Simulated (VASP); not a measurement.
A run of VASP 6.6.1:

File POSCAR:

```
LuH2
1.0
    0.0000000000      2.5165000000      2.5165000000
    2.5165000000      0.0000000000      2.5165000000
    2.5165000000      2.5165000000      0.0000000000
Lu H
1 2
Direct
    0.0000000000      0.0000000000      0.0000000000
    0.2500000000      0.2500000000      0.2500000000
    0.7500000000      0.7500000000      0.7500000000
```

INCAR.step1

```
SYSTEM = LuH2
PREC = Accurate
ENCUT = 600
ISMEAR = 0
SIGMA = 0.1
LREAL = .FALSE.
LASPH = .TRUE.
NELM = 100
GGA = PE
ALGO = Normal
EDIFF = 1E-4
LWAVE = .TRUE.
LCHARG = .FALSE.
```

Contents of INCAR.step2:

```
SYSTEM = LuH2
PREC = Accurate
ENCUT = 600
EDIFF = 1E-6
ISMEAR = 0
SIGMA = 0.1
LREAL = .FALSE.
LASPH = .TRUE.
NELM = 100
ALGO = Normal
ISIF = 3
LWAVE = .FALSE.
LCHARG = .FALSE.
METAGGA = R2SCAN
LMIXTAU = .TRUE.
LUSE_VDW = .TRUE.
IVDW_NL = 2
BPARAM = 11.95
CPARAM = 0.0093
IBRION = 2
NSW = 100
EDIFFG = -0.002
ISTART = 1
```

Contents of KPOINTS:

```
regular mesh
0
G
  14 14 14
  0 0 0
```

Potentials or basis: VASP PAW PBE potentials, release 64 (Lu, H).

Run with:

```sh
$ cat potpaw_PBE.64/Lu/POTCAR potpaw_PBE.64/H/POTCAR > POTCAR
$ cp INCAR.step1 INCAR
$ mpirun -np 1 vasp_std > vasp.out
$ cp INCAR.step2 INCAR
$ mpirun -np 1 vasp_std > vasp.out
```

Hardware: 1 thread of Intel(R) Xeon(R) Platinum 8259CL CPU @ 2.50GHz (Skylake/Cascade Lake), on a shared host.

How long does it take, and how much memory?

Run time: 51 min on 1 thread of Intel(R) Xeon(R) Platinum 8259CL CPU @ 2.50GHz (Skylake/Cascade Lake), with other jobs on the host, peak memory 0.34 GiB. Counts: k points 104, ion steps 11.
